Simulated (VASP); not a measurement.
The system is Mg.

```
CELL_PARAMETERS angstrom
5.08570 0.00000 0.00000
0.00000 1.54637 7.96802
0.00000 -1.54637 7.96802
ATOMIC_POSITIONS crystal
Mg 0.00000 0.99997 0.99997
Mg 0.00000 0.67101 0.67101
Mg 0.00000 0.33565 0.33565
Mg 0.50000 0.54906 0.54906
```

This cell differs from its parent crystal: atoms taken out.

| Property | Result |
| --- | --- |
| Program | VASP 6.6.1 |
| Task | relaxation of cell and atoms |
| Functional | PBE |
| Potentials or basis | VASP PAW PBE potentials, release 64 (Mg) |
| Cutoff | 600 eV |
| k mesh | 8 × 12 × 12 |
| Occupations | gaussian, width 0.1 eV |
| Spin | no spin polarisation |

At the start: pressure -0.1 GPa; volume 31.33 Å³/atom.

**Question.** Where does the relaxation end?

**Answer.** Over 12 steps the energy falls by 2.1 meV/atom and the volume is 31.12 Å³/atom (-0.7 %); space group Amm2 (No. 38, to 0.1 Å) before and after.

The path:
```
step  energy change (eV)  largest force (eV/Å)  pressure (GPa)  volume (Å³)
   1              0.0000                0.0851           -0.10       125.33
   2             -0.0039                0.0557           -0.08       124.98
   3             -0.0059                0.0386           -0.05       124.49
   4             -0.0059                0.0390           -0.06       124.47
   5             -0.0062                0.0379            0.00       124.20
   6             -0.0063                0.0364            0.07       123.82
   7             -0.0065                0.0349            0.06       123.90
   8             -0.0070                0.0304            0.03       124.12
   9             -0.0073                0.0534           -0.04       124.58
  10             -0.0076                0.0502           -0.04       124.57
  11             -0.0081                0.0411           -0.03       124.54
  12             -0.0085                0.0241            0.00       124.46
```

Final structure:
```
CELL_PARAMETERS angstrom
5.05498 0.00000 0.00000
0.00000 1.56749 7.85401
0.00000 -1.56749 7.85401
ATOMIC_POSITIONS crystal
Mg 0.00000 0.00289 0.00289
Mg 0.00000 0.67117 0.67117
Mg 0.00000 0.33874 0.33874
Mg 0.50000 0.54290 0.54290
```

Caveat: the cell differs from its parent crystal (atoms taken out).

Run time: the PBE cell relaxation behind this (4 atoms in its input) took 20 min (wall time) on one MPI rank of Intel Xeon 6975P-C (Granite Rapids). The command was `mpirun -np 1 vasp_std > vasp.out`. The host was shared with other jobs.
